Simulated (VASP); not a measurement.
TaN, 2 atoms in the cell. The structure is cubic, space group Fm-3m (No. 225). Conventional cell: a = 4.336 Å, b = 4.336 Å, c = 4.336 Å, α = 90.00°, β = 90.00°, γ = 90.00°. Ta (site symmetry m-3m) has 6 N at 2.17 Å within 2.9 Å. N (site symmetry m-3m) has 6 Ta at 2.17 Å within 2.9 Å. 

* Program: VASP 6.6.1
* Task: single point
* Functional: PBEsol
* Potentials or basis: VASP PAW PBE potentials, release 64 (Ta_pv, N)
* Cutoff: 520 eV
* k mesh: 20 × 20 × 20
* Occupations: gaussian, width 0.15 eV
* Spin: no spin polarisation
* Dipole correction: no
* Further INCAR settings: ALGO = Normal; EDIFF = 1e-06; NBANDS = 15

Potentials or basis: VASP PAW PBE potentials, release 64 (Ta_pv, N).

The run is started by

```sh
$ cat potpaw_PBE.64/Ta_pv/POTCAR potpaw_PBE.64/N/POTCAR > POTCAR
$ mpirun -np 1 vasp_std > vasp.out
```

Hardware: 1 thread of Intel(R) Xeon(R) 6975P-C (Granite Rapids), on a shared host.

How long does it take, and how much memory?

Run time: 25 s on 1 thread of Intel(R) Xeon(R) 6975P-C (Granite Rapids) (shared host), peak memory 0.2 GiB. Counts: scf iterations 13, k points 256.
